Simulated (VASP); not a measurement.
Write the native input for VASP 6.6.1 that does the following.

- Task: single point
- Functional: PBEsol
- Potentials or basis: VASP PAW PBE potentials, release 64 (Co, Si)
- Cutoff: 520 eV
- k mesh: 10 × 10 × 8
- Occupations: gaussian, width 0.1 eV
- Spin: no spin polarisation
- Dipole correction: no
- Further INCAR settings: ALGO = Normal; EDIFF = 1e-06; NBANDS = 26

The structure of CoSi2 lies in POSCAR:

```
CoSi2
1.0
    2.6562539661      2.6562539661      0.0000000000
   -2.6562539661      2.6562539661      0.0000000000
    0.0000000000      0.0000000000      5.3125079322
Co Si
2 4
Direct
    0.0000000000      0.0000000000      0.0000000000
    0.5000000000      0.5000000000      0.5000000000
    0.0000000000      0.5000000000      0.7500000000
    0.5000000000      0.0000000000      0.7500000000
    0.5000000000      0.0000000000      0.2500000000
    0.0000000000      0.5000000000      0.2500000000
```

These files were run (other wordings do the same):

INCAR

```
PREC = Accurate
ENCUT = 520
EDIFF = 1E-6
ISMEAR = 0
SIGMA = 0.1
LREAL = F
LASPH = T
NELM = 80
ALGO = Normal
ISIF = 2
LWAVE = F
LCHARG = T
GGA = PS
LELF = T
LVHAR = T
NBANDS = 26
```

KPOINTS

```
Automatic mesh
0
Gamma
  10 10 8
```

Potentials or basis: VASP PAW PBE potentials, release 64 (Co, Si).

Run with:

```sh
$ cat potpaw_PBE.64/Co/POTCAR potpaw_PBE.64/Si/POTCAR > POTCAR
$ mpirun -np 1 vasp_std > vasp.out
```

Results of the run:

| Property | Result |
| --- | --- |
| Pressure | 0.1 GPa |
| Band gap on the k mesh | zero (bands 17 and 18 overlap by 3.18 eV) |

Caveat: the PAW data sets were made with another functional, which shifts forces and pressure a little; the run has no spin polarisation.

Run time: 4.7 min on 1 thread of Intel Xeon 8259CL, on a shared host, peak memory 0.3 GiB.
